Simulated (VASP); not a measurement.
Input of a VASP 6.6.1 run:

Contents of INCAR:

```
SYSTEM = Be4Ag
PREC = Accurate
ENCUT = 600
EDIFF = 1E-6
ISMEAR = 0
SIGMA = 0.1
LREAL = .FALSE.
LASPH = .TRUE.
NELM = 120
ALGO = Normal
ISIF = 2
LWAVE = .FALSE.
LCHARG = .FALSE.
GGA = PE
NBANDS = 18
GGA_COMPAT = .FALSE.
```

Contents of KPOINTS:

```
Automatic mesh
0
G
  6 6 6
  0 0 0
```

The input POSCAR:

```
Be4Ag
1.0
    3.8493999852      0.0000000000      0.0000000000
    0.0000000000      3.8493999852      0.0000000000
    0.0000000000      0.0000000000      3.8493999852
Be Ag
4 1
Direct
    0.5000000000      0.5000000000      0.5000000000
    0.0000000000      0.5000000000      0.5000000000
    0.5000000000      0.0000000000      0.5000000000
    0.5000000000      0.5000000000      0.0000000000
    0.0000000000      0.0000000000      0.0000000000
```

Potentials or basis: VASP PAW PBE potentials, release 64 (Be, Ag).

Run with:

```sh
$ cat potpaw_PBE.64/Be/POTCAR potpaw_PBE.64/Ag/POTCAR > POTCAR
$ mpirun -np 1 vasp_std > vasp.out
```

**Question.** Predict the pressure.

**Answer.** 0.1 GPa.

**Question.** Predict the band gap on the k mesh.

**Answer.** Zero (an odd number of electrons rules out a gap without spin polarisation).

Time and hardware: the PBE single point behind this (5 atoms in its input) needed 19 s on one MPI rank of Intel Xeon 8481C. The host was shared, so the time is rough.
